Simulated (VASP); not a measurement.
Here is a VASP 6.6.1 calculation.

The input INCAR:

```
SYSTEM = LiAlF4
  ALGO = Normal
  EDIFF = 1E-6
  ENCUT = 750
  GGA = PE
  GGA_COMPAT = .False.
  ISIF = 2
  ISMEAR = 0
  LASPH = .True.
  LCHARG = .False.
  LREAL = .False.
  LWAVE = .False.
  NBANDS = 26
  NELM = 120
  PREC = Accurate
  SIGMA = 0.1
```

The input KPOINTS:

```
k-points
0
Gamma
  6 6 4
  0 0 0
```

Contents of POSCAR:

```
LiAlF4
1.0
    3.5934417280      0.0000000000      0.0000000000
    0.0000000000      3.5934417280      0.0000000000
    0.0000000000      0.0000000000      6.1232151826
Li Al F
1 1 4
Direct
    0.5000000000      0.5000000000      0.5000000000
    0.0000000000      0.0000000000      0.0000000000
    0.5000000000      0.0000000000      0.0000000000
    0.0000000000      0.5000000000      0.0000000000
    0.0000000000      0.0000000000      0.2945948550
    0.0000000000      0.0000000000      0.7054051450
```

Potentials or basis: VASP PAW PBE potentials, release 64 (Li_sv, Al, F).

The run is started by

```sh
$ cat potpaw_PBE.64/Li_sv/POTCAR potpaw_PBE.64/Al/POTCAR potpaw_PBE.64/F/POTCAR > POTCAR
$ mpirun -np 1 vasp_std > vasp.out
```

Question: What does it give for the band gap on the k mesh?

Answer: 5.73 eV (least direct gap 6.13 eV).

Question: Predict the pressure.

Answer: 0.2 GPa.

Question: What does it give for the largest force?

Answer: 0.043 eV/Å.

Forces on the atoms (eV/Å):
```
Li   0.000  0.000  0.000
Al   0.000  0.000  0.000
F    0.000  0.000  0.000
F    0.000  0.000  0.000
F    0.000  0.000  0.043
F    0.000  0.000 -0.043
```

A k mesh can miss the band edges.

Time and hardware: the PBE single point behind this (6 atoms in its input) needed 75 s of wall time on one MPI rank of Intel Xeon (Emerald Rapids). The host was shared with other jobs, which can slow a run.
